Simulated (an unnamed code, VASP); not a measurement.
## Two plane-wave programs on Mg2Si

Contents of INCAR:

```
PREC = Accurate
ENCUT = 600
EDIFF = 1E-6
ISMEAR = 0
SIGMA = 0.01
LREAL = False
LASPH = True
NELM = 120
ALGO = Normal
ISIF = 2
LWAVE = False
LCHARG = True
GGA = PE
IVDW = 13
LELF = True
LVHAR = True
NBANDS = 11
GGA_COMPAT = False
```

KPOINTS

```
Automatic mesh
0
Gamma
  6 6 6
```

Contents of POSCAR:

```
Mg2Si
1.0
    0.0000000000      3.1689705500      3.1689705500
    3.1689705500      0.0000000000      3.1689705500
    3.1689705500      3.1689705500      0.0000000000
Mg Si
2 1
Direct
    0.2500000000      0.2500000000      0.2500000000
    0.7500000000      0.7500000000      0.7500000000
    0.0000000000      0.0000000000      0.0000000000
```

Input for the unnamed code:

```yaml
crystal:
  lattice:
    - [0.0, 3.16897055, 3.16897055]
    - [3.16897055, 0.0, 3.16897055]
    - [3.16897055, 3.16897055, 0.0]
  atoms:
    - { symbol: Mg, position: [0.25, 0.25, 0.25] }
    - { symbol: Mg, position: [0.75, 0.75, 0.75] }
    - { symbol: Si, position: [0.0, 0.0, 0.0] }
kpoints:
  mp_grid: { grid: [6, 6, 6] }
hamiltonian:
  xc: pbe
  dispersion: d4
scf:
  occupations: { method: fixed }
  n_extra_bands: 4
output:
  forces: true
  stress: true
  eigenvalues: true
```

Alike in both runs: task single point; functional PBE; dispersion D4; k mesh 6 × 6 × 6; no spin polarisation.

|  | VASP | unnamed code |
| --- | --- | --- |
| version | VASP 6.6.1 | unnamed code |
| potentials or method | VASP PAW PBE potentials, release 64 (Mg, Si) | plane waves |
| plane-wave cutoff (eV) | 600 | 420 |
| occupations | gaussian, width 0.01 eV | fixed |
| valence electrons in the cell | 8 | 24 |

```tsv
	VASP	unnamed code	unnamed code less VASP
gap on the k mesh at the Fermi level (eV)	0.19	0.20	+0.002
pressure (GPa)	-1.1	-1.0	+0.12
```

VASP's potentials hold 8 valence electrons a cell and the unnamed code's 24, so a difference there can come from the potentials and not from the codes.

Time and hardware:

- unnamed code: 0.38 s of wall time on 4 threads of an Arm Neoverse V2, started by `dft run input.yaml --threads 4 --pin off --max-ram 5529MiB --backend cpu --events-out ev --progress --plain --runs-dir out`.

Each time is that of a single run on a shared host, so it is rough. A time includes anything else that the run computed. The unnamed code was a development build.
